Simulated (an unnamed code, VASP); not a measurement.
One calculation of La3In, two programs

```
CELL_PARAMETERS angstrom
5.11908 0.00000 0.00000
0.00000 5.11908 0.00000
0.00000 0.00000 5.11908
ATOMIC_POSITIONS crystal
La 0.00000 0.50000 0.50000
La 0.50000 0.00000 0.50000
La 0.50000 0.50000 0.00000
In 0.00000 0.00000 0.00000
```

Change from the starting cell: volume scaled by 1.02.

Alike in both runs: task single point; functional PBEsol; k mesh 7 × 7 × 7; occupations fermi-dirac, width 0.05 eV; no spin polarisation.

|  | VASP | unnamed code |
| --- | --- | --- |
| version | VASP 6.6.1 | unnamed code |
| potentials or method | VASP PAW PBE potentials, release 64 (La, In_d), cutoff 520 eV | all-electron LAPW, scalar-relativistic |

|  | VASP | unnamed code | unnamed code less VASP |
| --- | --- | --- | --- |
| pressure (GPa) | -3.3 | -3.3 | +0.02 |

VASP's potentials were made for PBE, not for PBEsol. The unnamed code ran all-electron here, and VASP with PAW potentials.

Spin-orbit coupling is off throughout.

Time and hardware:

|  | VASP | unnamed code |
| --- | --- | --- |
| wall time | not given | 20 s |
| run on | 1 core | 1 thread |
| processor | Intel Xeon Platinum 8488C (Sapphire Rapids) | Intel Xeon 6975P-C (Granite Rapids) |
| launch command | `mpirun -np 1 vasp_std > vasp.out` | `dft run input.yaml --threads 1 --pin off --max-ram 4096MiB --backend cpu --events-out ev --progress --plain --runs-dir out` |

Each run was timed once on a shared host, so it is rough. A time includes anything else that the run computed. The unnamed code was a development build. These times show the scale of the cost.
